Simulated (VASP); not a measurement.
# Ag in VASP: single point with PBE

Aim: the single point of Ag with PBE.

All numbers are computed with VASP 6.6.1; they aren't measurements. Logs are shortened: lines on timing, memory, paths and dates and some standing lists are left out, and cuts for length are marked.

### Step 1. The cell of the first run

The cell holds a slab with vacuum, 7 atoms: a = 2.889 Å, b = 2.889 Å, c = 52.109 Å, α = 90.00°, β = 90.00°, γ = 120.00°.

### Step 2. Single point, PBE

Contents of INCAR:

```
SYSTEM = Ag
  PREC = Accurate
  ENCUT = 400
  EDIFF = 1E-6
  ISMEAR = 0
  SIGMA = 0.05
  LREAL = .FALSE.
  LASPH = .TRUE.
  NELM = 120
  ALGO = Normal
  ISIF = 2
  LWAVE = .FALSE.
  LCHARG = .FALSE.
  LDIPOL = .TRUE.
  IDIPOL = 3
  DIPOL = 0.5 0.5 0.309
  GGA = PE
  NBANDS = 48
  GGA_COMPAT = .FALSE.
  NELMDL = -8
```

Contents of KPOINTS:

```
regular mesh
0
G
  16 16 1
  0 0 0
```

Contents of POSCAR:

```
Ag
1.0
    2.8892383079      0.0000000000      0.0000000000
   -1.4446191540      2.5021537722      0.0000000000
    0.0000000000      0.0000000000     52.1086384046
Ag
7
Direct
    0.0000000000      0.0000000000      0.1697268443
    0.3333333333      0.6666666667      0.2161084187
    0.6666666667      0.3333333333      0.2622277939
    0.0000000000      0.0000000000      0.3085315620
    0.3333333333      0.6666666667      0.3548353301
    0.6666666667      0.3333333333      0.4009547053
    0.0000000000      0.0000000000      0.4473362797
```

Potentials or basis: VASP PAW PBE potentials, release 64 (Ag).

Run with:

```console
$ cat potpaw_PBE.64/Ag/POTCAR > POTCAR
$ mpirun -np 1 vasp_std > vasp.out
```

OUTCAR:

```text
SYSTEM = Ag
   PREC = Accurate
   ENCUT = 400
   EDIFF = 1E-6
   ISMEAR = 0
   LREAL = .FALSE.
   LASPH = .TRUE.
   NELM = 120
   ISIF = 2
   GGA = PE
   NELMDL = -8

 ion  position               nearest neighbor table
   1  0.000  0.000  0.170-   2 2.94   2 2.94   2 2.94
   2  0.333  0.667  0.216-   3 2.93   3 2.93   3 2.93   1 2.94   1 2.94   1 2.94
   3  0.667  0.333  0.262-   2 2.93   2 2.93   2 2.93   4 2.93   4 2.93   4 2.93
   4  0.000  0.000  0.309-   3 2.93   5 2.93   3 2.93   3 2.93   5 2.93   5 2.93
   5  0.333  0.667  0.355-   6 2.93   6 2.93   6 2.93   4 2.93   4 2.93   4 2.93
   6  0.667  0.333  0.401-   5 2.93   5 2.93   5 2.93   7 2.94   7 2.94   7 2.94
   7  0.000  0.000  0.447-   6 2.94   6 2.94   6 2.94

  LATTYP: Found a hexagonal cell.
 ALAT       =     2.8892383079
 C/A-ratio  =    18.0354241677

  Lattice vectors:

 A1 = (   2.8892383079,   0.0000000000,   0.0000000000)
 A2 = (  -1.4446191540,   2.5021537722,   0.0000000000)
 A3 = (   0.0000000000,   0.0000000000,  52.1086384046)

Analysis of symmetry for initial positions (statically):
=====================================================================
 Subroutine PRICEL returns:
 Original cell was already a primitive cell.

 Routine SETGRP: Setting up the symmetry group for a
 hexagonal supercell.

 Subroutine GETGRP returns: Found 12 space group operations
 (whereof  6 operations were pure point group operations)
 out of a pool of 24 trial point group operations.

The static configuration has the point symmetry C_3v.
 The point group associated with its full space group is D_3d.

Analysis of symmetry for dynamics (positions and initial velocities):
=====================================================================
 Subroutine PRICEL returns:
 Original cell was already a primitive cell.

 Routine SETGRP: Setting up the symmetry group for a
 hexagonal supercell.

 Subroutine GETGRP returns: Found 12 space group operations
 (whereof  6 operations were pure point group operations)
 out of a pool of 24 trial point group operations.

The dynamic configuration has the point symmetry C_3v.
 The point group associated with its full space group is D_3d.

 Subroutine INISYM returns: Found 12 space group operations
 (whereof  6 operations are pure point group operations),
 and found     1 'primitive' translations

[... 114 lines left out ...]
   PSTRESS=    0.0 pullay stress
   NELECT =      77.0000    total number of electrons
   NUPDOWN=      -1.0000    fix difference up-down
   EMIN   =  10.00;   EMAX   =-10.00  energy-range for DOS
   EFERMI =   0.00;   METHOD = LEGACY
   ISMEAR =     0;   SIGMA  =   0.05  broadening in eV -4-tet -1-fermi 0-gaus
   EFERMI_NEDOS =   21; number of points for ismear=-14 and -15
   IALGO  =     38    algorithm
   IMIX   =      4    mixing-type and parameters
     AMIX     =   0.40;   BMIX     =  1.00
     AMIX_MAG =   1.60;   BMIX_MAG =  1.00
  volume/ion in A,a.u.               =      53.82       363.17
  Fermi-wavevector in a.u.,A,eV,Ry     =   0.964353  1.822363 12.653102  0.929977
  Thomas-Fermi vector in A             =   2.093977
   LORBIT       =      0    0 simple, 1 ext, 2 COOP (PROOUT), +10 PAW based schemes
   GGA     = PE    functional components
   LHFCALC =     F    Hartree Fock is set to
   AEXX    =    0.0000 exact exchange contribution
   IVDW    =     0    specifies the selected vdW correction
   LEPSILON=     F    determine dielectric tensor
   LRPA    =     F    only Hartree local field effects (RPA)
 non-spin polarized calculation
 Gauss-broadening in eV      SIGMA  =   0.05
  energy-cutoff  :      400.00
  volume of cell :      376.71
 maximum number of plane-waves:      6897
 NGX is ok and might be reduce to    20

 dipolmoment           0.000000      0.000000     -0.000000 electrons x Angstroem

 number of electron      77.0000003 magnetization

 dipolmoment           0.000000      0.000000      0.000001 electrons x Angstroem

 Free energy of the ion-electron system (eV)
  ---------------------------------------------------
  ext. energy  EPLUGINS =         0.00000000
  ---------------------------------------------------
  free energy    TOTEN  =       -18.32262980 eV

  energy without entropy =      -18.31955718  energy(sigma->0) =      -18.32109349

 E-fermi :  -0.3857     XC(G=0):  -4.2634

 val. band max:       -0.4129127318   @ k =   0.5000   0.0000   0.0000
 cond. band min:      -0.3842301439   @ k =   0.3750   0.1250   0.0000
 fundamental gap:      0.0286825879
 Fermi energy:        -0.3856628930

 k-point     1 :       0.0000    0.0000    0.0000
  band No.  band energies     occupation
      1      -7.8128      2.00000
      2      -7.4554      2.00000
      3      -6.9373      2.00000
      4      -6.5867      2.00000
      5      -6.5816      2.00000
      6      -6.4228      2.00000
[... 1213 lines left out ...]
     47       7.1519      0.00000
     48       7.4342      0.00000

 [... further k-points ...]

------------------------ aborting loop because EDIFF is reached ----------------------------------------

 vacuum level on the upper side and lower side of the slab       (xc-potential included)        -0.138        -0.138

  FORCE on cell =-STRESS in cart. coord.  units (eV):
  Direction    XX          YY          ZZ          XY          YZ          ZX
  --------------------------------------------------------------------------------------
  -------------------------------------------------------------------------------------
  Total        1.2879106      1.2879106     -0.3619064     -0.0000000      0.0000000      0.0000000
  in kB        5.4775861      5.4775861     -1.5392167     -0.0000000      0.0000000      0.0000000
  external PRESSURE =       3.1386519 kB  Pullay stress =       0.0000000 kB

 VOLUME and BASIS-vectors are now :
 -----------------------------------------------------------------------------
  energy-cutoff  :      400.00
  volume of cell :      376.71
      direct lattice vectors                 reciprocal lattice vectors
     2.889238308  0.000000000  0.000000000     0.346111983  0.199827847  0.000000000
    -1.444619154  2.502153772  0.000000000     0.000000000  0.399655693  0.000000000
     0.000000000  0.000000000 52.108638405     0.000000000  0.000000000  0.019190676

 POSITION                                       TOTAL-FORCE (eV/Angst)
 -----------------------------------------------------------------------------------
      0.00000      0.00000      8.84423         0.000000      0.000000      0.003235
     -0.00000      1.66810     11.26112         0.000000     -0.000000     -0.000400
      1.44462      0.83405     13.66433        -0.000000      0.000000      0.000759
      0.00000      0.00000     16.07716        -0.000000      0.000000      0.000000
     -0.00000      1.66810     18.48999        -0.000000     -0.000000     -0.000759
      1.44462      0.83405     20.89320        -0.000000      0.000000      0.000400
      0.00000      0.00000     23.31008        -0.000000      0.000000     -0.003235
 -----------------------------------------------------------------------------------
    total drift:                               -0.000000      0.000000      0.000123

  FREE ENERGIE OF THE ION-ELECTRON SYSTEM (eV)
  ---------------------------------------------------
  free  energy   TOTEN  =       -18.3226298014 eV

  energy  without entropy=      -18.3195571830  energy(sigma->0) =      -18.32109349

 vacuum level on the upper side and lower side of the slab         3.949         3.949
```

It took 17 min on 1 thread of Oxide Virtual Turin-like, shared host; peak memory 0.46 GiB.

Results:

```yaml
Free_energy: -18.3226 eV
Largest_force: 0.003 eV/Å
Band_gap_on_the_k_mesh: zero (an odd number of electrons rules out a gap without spin polarisation)
```

Forces in eV/Å, atoms in the order of the input:
```
Ag   0.000  0.000  0.003
Ag   0.000  0.000  0.000
Ag   0.000  0.000  0.001
Ag   0.000  0.000  0.000
Ag   0.000  0.000 -0.001
Ag   0.000  0.000  0.000
Ag   0.000  0.000 -0.003
```

Levels at points of the mesh, in eV from the Fermi level:
| k point | band 35 | band 36 | band 37 | band 38 | band 39 | band 40 | band 41 | band 42 | band 43 | band 44 |
| --- | --- | --- | --- | --- | --- | --- | --- | --- | --- | --- |
| (0.00, 0.00, 0.00) | -3.23 | -3.23 | -3.07 | -3.07 | -2.97 | -2.97 | -1.99 | -0.45 | 0.03 | 3.81 |
| (0.50, 0.00, 0.00) | -2.65 | -0.03 | 0.42 | 0.87 | 1.20 | 1.44 | 1.62 | 1.69 | 3.79 | 4.19 |

The gap in the log of VASP goes by the Fermi energy; the results here count the filled bands.